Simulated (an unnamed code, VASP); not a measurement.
Two plane-wave programs on CuOs12

```
CELL_PARAMETERS angstrom
5.48000 0.00000 0.00000
-4.11000 7.11873 0.00000
0.00000 0.00000 4.32646
ATOMIC_POSITIONS crystal
Os 0.99482 0.98979 0.98715
Os 0.18292 0.21422 0.45487
Os 0.98894 0.29661 0.89310
Os 0.27109 0.64851 0.63126
Os 0.96867 0.66357 0.03421
Os 0.13404 0.88550 0.49232
Os 0.47653 0.96720 0.98075
Os 0.60532 0.17646 0.49666
Os 0.50581 0.31147 0.99016
Os 0.67335 0.54099 0.54487
Os 0.49533 0.64051 0.08532
Os 0.70094 0.90632 0.47039
Cu 0.99171 0.42854 0.33132
```

Alike in both runs: functional PBEsol; k mesh 4 × 3 × 4; occupations gaussian, width 0.15 eV; no spin polarisation.

The unnamed code relaxed the structure, and its values are those at the end. VASP's run is a single point on that final structure, the one shown.

|  | VASP | unnamed code |
| --- | --- | --- |
| version | VASP 6.6.1 | unnamed code |
| potentials or method | VASP PAW PBE potentials, release 64 (Os, Cu) | scalar-relativistic, plane waves, PAW |
| plane-wave cutoff (eV) | 520 | 420 |
| valence electrons in the cell | 107 | 211 |

|  | VASP | unnamed code | unnamed code less VASP |
| --- | --- | --- | --- |
| rms of the force components (eV/Å) | 0.022 | 0.004 | -0.0183 |

VASP's potentials were made for PBE, not for PBEsol. VASP's potentials hold 107 valence electrons a cell and the unnamed code's 211, so a difference there can come from the potentials and not from the codes.

The k mesh is coarse, so the values compare programs but aren't converged. Neither program's run includes spin-orbit coupling.

Cost of the runs:

|  | unnamed code | VASP |
| --- | --- | --- |
| wall time | 5.0 min | not given |
| run on | 4 threads | 1 core |
| processor | Arm Neoverse V2 | Intel Xeon Platinum 8259CL (Skylake/Cascade Lake) |
| launch command | `dft run input.yaml --threads 4 --pin off --max-ram 10240MiB --backend cpu --events-out ev --progress --plain --runs-dir out` | `mpirun -np 1 vasp_std > vasp.out` |

Each time is that of a single run on a shared host, so it is rough. The unnamed code's time covers its whole relaxation, of 22 steps. The unnamed code was a development build. These times show the scale of the cost.
